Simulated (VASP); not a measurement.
Input of a VASP 6.6.1 run:

File POSCAR:

```
Mn3SbN
1.0
    4.0821526404      0.0000000000      0.0000000000
    0.0000000000      4.0821526404      0.0000000000
    0.0000000000      0.0000000000      4.0821526404
Mn Sb N
3 1 1
Direct
    0.0000000000      0.5000000000      0.0000000000
    0.5000000000      0.0000000000      0.0000000000
    0.0000000000      0.0000000000      0.5000000000
    0.5000000000      0.5000000000      0.5000000000
    0.0000000000      0.0000000000      0.0000000000
```

INCAR.step1

```
PREC = Accurate ; ENCUT = 660
ISMEAR = 0 ; SIGMA = 0.1
LREAL = F ; LASPH = T
NELM = 200 ; ISPIN = 2
MAGMOM = 3.72 3.72 3.72 0 0 ; LMAXMIX = 4
NBANDS = 36 ; GGA = PE
ALGO = Normal ; EDIFF = 1E-5
LWAVE = T ; LCHARG = F
GGA_COMPAT = F
```

INCAR.step2

```
PREC = Accurate ; ENCUT = 660
EDIFF = 1E-6 ; ISMEAR = 0
SIGMA = 0.1 ; LREAL = F
LASPH = T ; NELM = 200
ALGO = Normal ; ISIF = 2
LWAVE = F ; LCHARG = F
ISPIN = 2 ; MAGMOM = 3.72 3.72 3.72 0 0
LORBIT = 11 ; LMAXMIX = 4
METAGGA = R2SCAN ; LMIXTAU = T
NBANDS = 36 ; ISTART = 1
GGA_COMPAT = F
```

File KPOINTS:

```
Automatic mesh
0
Gamma
  8 8 8
```

Potentials or basis: VASP PAW PBE potentials, release 64 (Mn_pv, Sb, N).

Command:

```sh
$ cat potpaw_PBE.64/Mn_pv/POTCAR potpaw_PBE.64/Sb/POTCAR potpaw_PBE.64/N/POTCAR > POTCAR
$ cp INCAR.step1 INCAR
$ mpirun -np 1 vasp_std > vasp.out
$ cp INCAR.step2 INCAR
$ mpirun -np 1 vasp_std > vasp.out
```

(1) Predict the site moments.

(2) Estimate the net moment.

(3) Predict the pressure.

Results:

(1) Mn +3.48; Sb -0.03; N -0.02 μB.

(2) 10.61 μB per cell.

(3) 3.7 GPa.

Caveat: the cell stands under pressure; the PAW data sets were made with another functional, which shifts forces and pressure a little.

Timing: the r2SCAN single point behind this (5 atoms in its input) took 21 min on one MPI rank of virtual AMD Turin. The host was shared, so the time is rough.
